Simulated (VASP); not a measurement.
Input of a VASP 6.6.1 run:

File INCAR:

```
SYSTEM = Nb
ALGO = Normal ; EDIFF = 1E-6
ENCUT = 500 ; GGA = CA
GGA_COMPAT = .FALSE. ; ISIF = 2
ISMEAR = -1 ; LASPH = .TRUE.
LCHARG = .FALSE. ; LREAL = .FALSE.
LWAVE = .FALSE. ; NBANDS = 12
NELM = 120 ; PREC = Accurate
SIGMA = 0.15
```

Contents of KPOINTS:

```
k-points
0
G
  16 16 16
  0 0 0
```

File POSCAR:

```
Nb
1.0
    0.0000000000      2.0709124906      2.0709124906
    2.0709124906      0.0000000000      2.0709124906
    2.0709124906      2.0709124906      0.0000000000
Nb
1
Direct
    0.0000000000      0.0000000000      0.0000000000
```

Potentials or basis: VASP PAW LDA potentials, release 64 (Nb_sv).

Command:

```bash
$ cat potpaw_LDA.64/Nb_sv/POTCAR > POTCAR
$ mpirun -np 1 vasp_std > vasp.out
```

Q: Predict the band gap on the k mesh.

A: Zero (an odd number of electrons rules out a gap without spin polarisation).

Q: Predict the pressure.

A: -0.2 GPa.

Time and hardware: the LDA single point behind this took 18 s of wall time on one MPI rank of Intel Xeon 8481C. The host was shared with other jobs, which can slow a run.
